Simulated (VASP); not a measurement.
Set up this calculation in VASP 6.6.1, as the native input.

```
Task                   : single point
Functional             : PBE
Potentials or basis    : VASP PAW PBE potentials, release 64 (V_sv, O)
Cutoff                 : 520 eV
k mesh                 : 8 × 8 × 8
Occupations            : fermi-dirac, width 0.0612256 eV
Spin                   : no spin polarisation
Dipole correction      : no
Further INCAR settings : ALGO = Normal; EDIFF = 1e-06; NBANDS = 69
```

The structure of V2O5 (cubic X2O5 type) lies in POSCAR:

```
V2O5
1.0
    5.0281306648      0.0000000000      0.0000000000
    0.0000000000      5.0281306648      0.0000000000
    0.0000000000      0.0000000000      5.0281306648
V O
4 10
Direct
    0.0000000000      0.0000000000      0.0000000000
    0.5000000000      0.5000000000      0.0000000000
    0.5000000000      0.0000000000      0.5000000000
    0.0000000000      0.5000000000      0.5000000000
    0.5000000000      0.0000000000      0.0000000000
    0.0000000000      0.5000000000      0.0000000000
    0.0000000000      0.0000000000      0.5000000000
    0.5000000000      0.5000000000      0.5000000000
    0.7500000000      0.7500000000      0.2500000000
    0.7500000000      0.2500000000      0.7500000000
    0.2500000000      0.7500000000      0.7500000000
    0.7500000000      0.2500000000      0.2500000000
    0.2500000000      0.7500000000      0.2500000000
    0.2500000000      0.2500000000      0.7500000000
```

One way to write it, as run:

INCAR

```
SYSTEM = V2O5
PREC = Accurate
ENCUT = 520
EDIFF = 1E-6
ISMEAR = -1
SIGMA = 0.06122561905347299
LREAL = .False.
LASPH = .True.
NELM = 60
ALGO = Normal
ISIF = 2
LWAVE = .False.
LCHARG = .True.
GGA = PE
LELF = .True.
LVHAR = .True.
NBANDS = 69
```

KPOINTS

```
Automatic mesh
0
Gamma
  8 8 8
  0 0 0
```

Potentials or basis: VASP PAW PBE potentials, release 64 (V_sv, O).

The run is started by

```console
$ cat potpaw_PBE.64/V_sv/POTCAR potpaw_PBE.64/O/POTCAR > POTCAR
$ mpirun -np 1 vasp_std > vasp.out
```

It gave:

- Pressure: -11.5 GPa
- Band gap on the k mesh: zero (band 56 reaches 6.80 eV, above the bottom of band 57 at 6.25 eV)

Caveat: the run has no spin polarisation; semilocal functionals often make such compounds metallic where correlation or magnetic order opens a gap, which also shifts bond lengths.

Run time: 7.2 min on 1 thread of Oxide Virtual Turin-like Processor, on a shared host, peak memory 0.34 GiB.
